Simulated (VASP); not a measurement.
# AcP (P-6m2) in VASP: notebook

Runs on AcP. Level: PBE. Tasks: single point.

Everything below comes from runs of VASP 6.6.1. Logs are shortened: lines on timing, memory, paths and dates and some standing lists are left out, and cuts for length are marked.

## (1) The cell of the first run

It takes space group P-6m2 (No. 187, hexagonal). The conventional cell has a = 4.247 Å, b = 4.247 Å, c = 3.892 Å, α = 90.00°, β = 90.00°, γ = 120.00°. Ac (site symmetry -6m2) has 6 P at 3.13 Å and 8 Ac at 3.89 to 4.25 Å within 4.3 Å. P (site symmetry -6m2) has 6 Ac at 3.13 Å and 8 P at 3.89 to 4.25 Å within 4.3 Å.

## (2) Single point, PBE (30.40 Å³/atom)

INCAR

```
ALGO = Normal ; EDIFF = 1E-6
ENCUT = 500 ; GGA = PE
GGA_COMPAT = False ; ISIF = 2
ISMEAR = 0 ; LASPH = True
LCHARG = False ; LMAXMIX = 6
LREAL = False ; LWAVE = False
NBANDS = 15 ; NELM = 200
PREC = Accurate ; SIGMA = 0.05
```

KPOINTS

```
k-points
0
Gamma
  10 10 10
```

POSCAR

```
AcP
1.0
    4.2474623079      0.0000000000      0.0000000000
   -2.1237311539      3.6784102602      0.0000000000
    0.0000000000      0.0000000000      3.8915698002
Ac P
1 1
Direct
    0.0000000000      0.0000000000      0.0000000000
    0.6666666667      0.3333333333      0.5000000000
```

Potentials or basis: VASP PAW PBE potentials, release 64 (Ac, P).

On the command line:

```
$ cat potpaw_PBE.64/Ac/POTCAR potpaw_PBE.64/P/POTCAR > POTCAR
$ mpirun -np 1 vasp_std > vasp.out
```

OUTCAR:

```text
EDIFF = 1E-6
   ENCUT = 500
   GGA = PE
   ISIF = 2
   ISMEAR = 0
   LASPH = True
   LREAL = False
   NELM = 200
   PREC = Accurate

 ion  position               nearest neighbor table
   1  0.000  0.000  0.000-   2 3.13   2 3.13   2 3.13   2 3.13   2 3.13   2 3.13
   2  0.667  0.333  0.500-   1 3.13   1 3.13   1 3.13   1 3.13   1 3.13   1 3.13

  LATTYP: Found a hexagonal cell.
 ALAT       =     4.2474623079
 C/A-ratio  =     0.9162105554

  Lattice vectors:

 A1 = (   4.2474623079,   0.0000000000,   0.0000000000)
 A2 = (  -2.1237311539,   3.6784102602,   0.0000000000)
 A3 = (   0.0000000000,   0.0000000000,   3.8915698002)

Analysis of symmetry for initial positions (statically):
=====================================================================
 Subroutine PRICEL returns:
 Original cell was already a primitive cell.

 Routine SETGRP: Setting up the symmetry group for a
 hexagonal supercell.

 Subroutine GETGRP returns: Found 12 space group operations
 (whereof 12 operations were pure point group operations)
 out of a pool of 24 trial point group operations.

The static configuration has the point symmetry D_3h.

Analysis of symmetry for dynamics (positions and initial velocities):
=====================================================================
 Subroutine PRICEL returns:
 Original cell was already a primitive cell.

 Routine SETGRP: Setting up the symmetry group for a
 hexagonal supercell.

 Subroutine GETGRP returns: Found 12 space group operations
 (whereof 12 operations were pure point group operations)
 out of a pool of 24 trial point group operations.

The dynamic configuration has the point symmetry D_3h.

 Subroutine INISYM returns: Found 12 space group operations
 (whereof 12 operations are pure point group operations),
 and found     1 'primitive' translations

----------------------------------------------------------------------------------------

                                     Primitive cell

  volume of cell :      60.8015

  direct lattice vectors                    reciprocal lattice vectors
     4.247462308  0.000000000  0.000000000     0.235434697  0.135928285  0.000000000
    -2.123731154  3.678410260  0.000000000     0.000000000  0.271856571  0.000000000
     0.000000000  0.000000000  3.891569800     0.000000000  0.000000000  0.256965711

  length of vectors
     4.247462308  4.247462308  3.891569800     0.271856571  0.271856571  0.256965711

  position of ions in fractional coordinates (direct lattice)
     0.000000000  0.000000000  0.000000000
     0.666666667  0.333333333  0.500000000

  ion indices of the primitive-cell ions
   primitive index   ion index
                 1           1
                 2           2

----------------------------------------------------------------------------------------

 KPOINTS: k-points

Automatic generation of k-mesh.
 Grid dimensions read from file:
 generate k-points for:   10   10   10

 Generating k-lattice:

  Cartesian coordinates                     Fractional coordinates (reciprocal lattice)
     0.023543470  0.013592829  0.000000000     0.100000000  0.000000000  0.000000000
     0.000000000  0.027185657  0.000000000     0.000000000  0.100000000  0.000000000
     0.000000000  0.000000000  0.025696571     0.000000000  0.000000000  0.100000000

  Length of vectors
     0.027185657  0.027185657  0.025696571

  Shift w.r.t. Gamma in fractional coordinates (k-lattice)
     0.000000000  0.000000000  0.000000000

 Subroutine IBZKPT returns following result:
 ===========================================

 Found     84 irreducible k-points:

 Following reciprocal coordinates:
            Coordinates               Weight
  0.000000  0.000000  0.000000      1.000000
  0.100000 -0.000000  0.000000      6.000000
  0.200000 -0.000000  0.000000      6.000000
  0.300000 -0.000000  0.000000      6.000000
  0.400000 -0.000000  0.000000      6.000000
  0.500000 -0.000000  0.000000      3.000000
[... 16 lines left out ...]
  0.300000  0.100000  0.100000     24.000000
  0.400000  0.100000  0.100000     24.000000
 [... further k-points ...]
   k-points           NKPTS =     84   k-points in BZ     NKDIM =     84   number of bands    NBANDS=     15
   number of dos      NEDOS =    301   number of ions     NIONS =      2
   total plane-waves  NPLWV =  28672
   dimension x,y,z NGX =    32 NGY =   32 NGZ =   28
   dimension x,y,z NGXF=    64 NGYF=   64 NGZF=   56
   ions per type =               1   1
   NGX,Y,Z   is equivalent  to a cutoff of  12.52, 12.52, 11.96 a.u.
   NGXF,Y,Z  is equivalent  to a cutoff of  25.05, 25.05, 23.92 a.u.
 SYSTEM =  unknown system
   PREC   = accura    normal or accurate (medium, high low for compatibility)
   ISTART =      0    job   : 0-new  1-cont  2-samecut
   ICHARG =      2    charge: 1-file 2-atom 10-const
   ISPIN  =      1    spin polarized calculation?
   LNONCOLLINEAR =      F non collinear calculations
   LSORBIT =      F    spin-orbit coupling
   LASPH  =      T    aspherical Exc in radial PAW
   ENCUT  =  500.0 eV  36.75 Ry    6.06 a.u.   7.74  7.74  7.10*2*pi/ulx,y,z
   NELM   =    200;   NELMIN=  2; NELMDL= -5     # of ELM steps
   EDIFF  = 0.1E-05   stopping-criterion for ELM
   LREAL  =      F    real-space projection
   EDIFFG = 0.1E-04   stopping-criterion for IOM
   NSW    =      0    number of steps for IOM
   IBRION =     -1    ionic relax: 0-MD 1-quasi-New 2-CG
   NFREE  =      0    steps in history (QN), initial steepest desc. (CG)
   ISIF   =      2    stress and relaxation
   ISYM   =      2    0-nonsym 1-usesym 2-fastsym
   POTIM  = 0.5000    time-step for ionic-motion
   TEBEG  =    0.0;   TEEND  =   0.0 temperature during run
   PSTRESS=    0.0 pullay stress
   NELECT =      16.0000    total number of electrons
   NUPDOWN=      -1.0000    fix difference up-down
   EMIN   =  10.00;   EMAX   =-10.00  energy-range for DOS
[... 5 lines left out ...]
     AMIX     =   0.40;   BMIX     =  1.00
     AMIX_MAG =   1.60;   BMIX_MAG =  1.00
  volume/ion in A,a.u.               =      30.40       205.15
  Fermi-wavevector in a.u.,A,eV,Ry     =   1.049083  1.982480 14.974243  1.100576
  Thomas-Fermi vector in A             =   2.184031
   LORBIT       =      0    0 simple, 1 ext, 2 COOP (PROOUT), +10 PAW based schemes
   GGA     = PE    functional components
   LHFCALC =     F    Hartree Fock is set to
   AEXX    =    0.0000 exact exchange contribution
   IVDW    =     0    specifies the selected vdW correction
   LEPSILON=     F    determine dielectric tensor
   LRPA    =     F    only Hartree local field effects (RPA)
 non-spin polarized calculation
 Gauss-broadening in eV      SIGMA  =   0.05
  energy-cutoff  :      500.00
  volume of cell :       60.80
 maximum number of plane-waves:      1564
 NGX is ok and might be reduce to    32
   NGX = 15   NGY = 15   NGZ = 15

 number of electron      16.0000001 magnetization

 Free energy of the ion-electron system (eV)
  ---------------------------------------------------
  ext. energy  EPLUGINS =         0.00000000
  ---------------------------------------------------
  free energy    TOTEN  =       -11.89610063 eV

  energy without entropy =      -11.89605608  energy(sigma->0) =      -11.89607836

 E-fermi :   5.9222     XC(G=0):  -9.5984

 val. band max:        5.8510667292   @ k =   0.1000  -0.0000   0.0000
 cond. band min:       5.9860916109   @ k =   0.5000  -0.0000   0.0000
 fundamental gap:      0.1350248817
 Fermi energy:         5.9222087587

 k-point     1 :       0.0000    0.0000    0.0000
  band No.  band energies     occupation
      1     -28.9393      2.00000
      2      -8.5322      2.00000
      3      -8.5322      2.00000
      4      -8.3517      2.00000
      5      -3.6997      2.00000
      6       4.7385      2.00000
      7       4.7385      2.00000
      8       5.7158      2.00000
      9       6.1575      0.00000
     10       7.5529      0.00000
     11       9.8069      0.00000
     12       9.8069      0.00000
     13      10.7304      0.00000
     14      10.7304      0.00000
     15      11.3253      0.00000

 k-point     2 :       0.1000   -0.0000    0.0000
  band No.  band energies     occupation
      1     -28.9364      2.00000
      2      -8.6272      2.00000
      3      -8.5486      2.00000
      4      -8.3417      2.00000
      5      -3.5676      2.00000
      6       4.3844      2.00000
      7       4.8215      2.00000
      8       5.8511      1.95580
      9       6.0147      0.00892
     10       8.0807      0.00000
     11       9.3821      0.00000
     12       9.7719      0.00000
     13      10.6507      0.00000
     14      10.7970      0.00000
     15      11.5569      0.00000

 k-point     3 :       0.2000   -0.0000    0.0000
  band No.  band energies     occupation
      1     -28.9288      2.00000
      2      -8.8567      2.00000
      3      -8.5911      2.00000
      4      -8.3153      2.00000
      5      -3.2380      2.00000
      6       3.7690      2.00000
      7       5.0351      2.00000
      8       5.6817      2.00000
      9       6.1671      0.00000
     10       8.5635      0.00000
     11       9.3655      0.00000
     12       9.7557      0.00000
     13      10.4797      0.00000
     14      10.7701      0.00000
     15      11.7386      0.00000

 k-point     4 :       0.3000   -0.0000    0.0000
  band No.  band energies     occupation
      1     -28.9194      2.00000
      2      -9.1105      2.00000
      3      -8.6426      2.00000
      4      -8.2822      2.00000
      5      -2.8546      2.00000
      6       3.2648      2.00000
      7       5.2861      2.00000
      8       5.3272      2.00000
      9       6.3221      0.00000
     10       8.4489      0.00000
     11       9.9111      0.00000
     12      10.3099      0.00000
     13      10.4643      0.00000
     14      10.5746      0.00000
     15      11.7543      0.00000
[... 307 lines left out ...]
 k-point    22 :       0.2000    0.1000    0.1000
  band No.  band energies     occupation
      1     -28.9185      2.00000
      2      -8.9896      2.00000
      3      -8.6347      2.00000
      4      -8.4066      2.00000
      5      -2.9046      2.00000
      6       3.5298      2.00000
      7       4.8537      2.00000
      8       5.2874      2.00000
      9       6.6148      0.00000
     10       8.5514      0.00000
     11       9.3012      0.00000
     12      10.0817      0.00000
     13      10.6443      0.00000
     14      10.9773      0.00000
     15      11.5060      0.00000

 k-point    23 :       0.3000    0.1000    0.1000
  band No.  band energies     occupation
      1     -28.9100      2.00000
      2      -9.1879      2.00000
      3      -8.6956      2.00000
      4      -8.3696      2.00000
      5      -2.6156      2.00000
      6       3.1799      2.00000
      7       4.8051      2.00000
      8       5.2470      2.00000
      9       6.6636      0.00000
     10       8.6809      0.00000
     11       9.5526      0.00000
     12      10.3406      0.00000
     13      10.7093      0.00000
     14      11.2304      0.00000
     15      11.7718      0.00000

 k-point    24 :       0.4000    0.1000    0.1000
  band No.  band energies     occupation
      1     -28.9048      2.00000
      2      -9.3027      2.00000
      3      -8.7328      2.00000
      4      -8.3466      2.00000
      5      -2.4454      2.00000
      6       3.0009      2.00000
      7       4.7971      2.00000
      8       5.1650      2.00000
      9       6.5957      0.00000
     10       9.2356      0.00000
     11       9.6570      0.00000
     12      10.4234      0.00000
     13      10.5509      0.00000
     14      11.2508      0.00000
     15      11.6474      0.00000

 [... further k-points ...]

------------------------ aborting loop because EDIFF is reached ----------------------------------------

  FORCE on cell =-STRESS in cart. coord.  units (eV):
  Direction    XX          YY          ZZ          XY          YZ          ZX
  --------------------------------------------------------------------------------------
  -------------------------------------------------------------------------------------
  Total        0.4519927      0.4519927      0.4515437      0.0000000      0.0000000     -0.0000000
  in kB       11.9104301     11.9104301     11.8985984      0.0000000      0.0000000     -0.0000000
  external PRESSURE =      11.9064862 kB  Pullay stress =       0.0000000 kB

 VOLUME and BASIS-vectors are now :
 -----------------------------------------------------------------------------
  energy-cutoff  :      500.00
  volume of cell :       60.80
      direct lattice vectors                 reciprocal lattice vectors
     4.247462308  0.000000000  0.000000000     0.235434697  0.135928285  0.000000000
    -2.123731154  3.678410260  0.000000000     0.000000000  0.271856571  0.000000000
     0.000000000  0.000000000  3.891569800     0.000000000  0.000000000  0.256965711

 POSITION                                       TOTAL-FORCE (eV/Angst)
 -----------------------------------------------------------------------------------
      0.00000      0.00000      0.00000         0.000000      0.000000      0.000000
      2.12373      1.22614      1.94578        -0.000000      0.000000      0.000000
 -----------------------------------------------------------------------------------
    total drift:                               -0.000000      0.000000      0.000000

  FREE ENERGIE OF THE ION-ELECTRON SYSTEM (eV)
  ---------------------------------------------------
  free  energy   TOTEN  =       -11.8961006328 eV

  energy  without entropy=      -11.8960560823  energy(sigma->0) =      -11.89607836
```

Wall time 99 s (1 thread of Intel Xeon 8259CL, shared host); peak memory 0.25 GiB.

Results:

```yaml
Free_energy: -11.8961 eV
Pressure: 1.2 GPa
Band_gap_on_the_k_mesh: 0.14 eV (least direct gap 0.16 eV)
```

Caveat: spin-orbit coupling is left out, which moves the levels of the heavy elements. A k mesh can miss the band edges.

## (3) Single point, PBE (30.94 Å³/atom)

This run uses another cell than the first one, of 30.94 Å³/atom.

INCAR

```
PREC = Accurate ; ENCUT = 500
EDIFF = 1E-6 ; ISMEAR = 0
SIGMA = 0.05 ; LREAL = False
LASPH = True ; NELM = 200
ALGO = Normal ; ISIF = 2
LWAVE = False ; LCHARG = True
GGA = PE ; LELF = True
LVHAR = True ; NBANDS = 15
GGA_COMPAT = False ; LMAXMIX = 6
```

KPOINTS

```
regular mesh
0
Gamma
  10 10 10
```

POSCAR

```
AcP
1.0
    4.2760147148      0.0000000000      0.0000000000
   -2.1380073574      3.7031373700      0.0000000000
    0.0000000000      0.0000000000      3.9084018021
Ac P
1 1
Direct
    0.0000000000      0.0000000000      0.0000000000
    0.6666666667      0.3333333333      0.5000000000
```

Potentials or basis: VASP PAW PBE potentials, release 64 (Ac, P).

On the command line:

```
$ cat potpaw_PBE.64/Ac/POTCAR potpaw_PBE.64/P/POTCAR > POTCAR
$ mpirun -np 1 vasp_std > vasp.out
```

Run time: 2 min. Hardware: 1 thread of Intel Xeon 8259CL, shared host; peak memory 0.25 GiB.

Results (log left out):

* Free energy: -11.9006 eV
* Pressure: 0.1 GPa
* Band gap on the k mesh: 0.13 eV

Levels at points of the mesh, in eV from the valence-band top:
| k point | band 6 | band 7 | band 8 | band 9 | band 10 | band 11 |
| --- | --- | --- | --- | --- | --- | --- |
| (0.00, 0.00, 0.00) | -1.13 | -1.13 | -0.13 | 0.27 | 1.63 | 3.89 |
| (0.50, 0.00, 0.00) | -2.99 | -0.86 | -0.36 | 0.13 | 3.84 | 4.23 |
| (0.00, 0.00, 0.50) | -3.73 | -0.86 | -0.86 | 2.03 | 2.03 | 3.04 |
| (0.50, 0.00, 0.50) | -2.39 | -1.73 | -1.64 | 2.01 | 3.82 | 4.74 |

Caveat: spin-orbit coupling is left out, which moves the levels of the heavy elements.

## (4) Single point, PBE

This run uses another cell than the first one, of 31.07 Å³/atom.

INCAR

```
ALGO     = Normal         # electronic algorithm
EDIFF    = 1E-6           # SCF threshold, eV
ENCUT    = 500            # plane-wave cutoff, eV
GGA      = PE             # functional
GGA_COMPAT= False        
ISIF     = 2              # what is computed and relaxed
ISMEAR   = 0              # smearing method
LASPH    = True           # aspherical terms in the spheres
LCHARG   = True           # write CHGCAR
LELF     = True           # ELF
LMAXMIX  = 6              # l up to which the mixer works
LREAL    = False          # projectors in reciprocal space
LVHAR    = True         
LWAVE    = False          # write WAVECAR
NBANDS   = 15             # bands
NELM     = 200            # most SCF steps
PREC     = Accurate       # precision mode
SIGMA    = 0.05           # smearing width, eV
```

KPOINTS

```
k-points
0
Gamma
  10 10 10
```

POSCAR

```
AcP
1.0
    4.2817313188      0.0000000000      0.0000000000
   -2.1408656594      3.7080880943      0.0000000000
    0.0000000000      0.0000000000      3.9136269445
Ac P
1 1
Direct
    0.0000000000      0.0000000000      0.0000000000
    0.6666666667      0.3333333333      0.5000000000
```

On the command line:

```
$ cat potpaw_PBE.64/Ac/POTCAR potpaw_PBE.64/P/POTCAR > POTCAR
$ mpirun -np 1 vasp_std > vasp.out
```

Wall time 2 min (1 thread of Intel Xeon 8259CL, shared host); peak memory 0.25 GiB.

Results (log left out):

```
Free energy            : -11.9006 eV
Pressure               : -0.1 GPa
Band gap on the k mesh : 0.12 eV
```

Levels at points of the mesh, in eV from the valence-band top:
| k point | band 4 | band 5 | band 6 | band 7 | band 8 | band 9 | band 10 | band 11 | band 12 | band 13 |
| --- | --- | --- | --- | --- | --- | --- | --- | --- | --- | --- |
| (0.00, 0.00, 0.00) | -14.30 | -9.53 | -1.13 | -1.13 | -0.13 | 0.26 | 1.61 | 3.88 | 3.88 | 4.79 |
| (0.50, 0.00, 0.00) | -14.21 | -8.34 | -2.99 | -0.87 | -0.36 | 0.13 | 3.83 | 4.21 | 4.41 | 4.71 |
| (0.00, 0.00, 0.50) | -14.38 | -7.85 | -3.72 | -0.86 | -0.86 | 2.03 | 2.03 | 3.03 | 3.03 | 3.06 |
| (0.50, 0.00, 0.50) | -14.52 | -8.67 | -2.39 | -1.72 | -1.64 | 1.99 | 3.80 | 4.73 | 5.32 | 5.52 |

Caveat: spin-orbit coupling is left out, which moves the levels of the heavy elements. A k mesh can miss the band edges.

## (5) The runs side by side

| cell | gap on the mesh (eV) | pressure (GPa) |
| --- | --- | --- |
| a = 4.247, b = 4.247, c = 3.892 Å, angles 90.0, 90.0, 120.0°, 2 atoms | 0.14 | 1.2 |
| a = 4.276, b = 4.276, c = 3.908 Å, angles 90.0, 90.0, 120.0°, 2 atoms | 0.13 | 0.1 |
| a = 4.282, b = 4.282, c = 3.914 Å, angles 90.0, 90.0, 120.0°, 2 atoms | 0.12 | -0.1 |

Alike in all rows: task single point; level PBE; potentials or basis VASP PAW PBE potentials, release 64 (Ac, P); no spin polarisation; k mesh 10 × 10 × 10; cutoff (eV) 500; smearing gaussian 0.05 eV.

Caveats: spin-orbit coupling is left out, which moves the levels of the heavy elements.

Absolute energies hang on the potentials; compare differences alone.
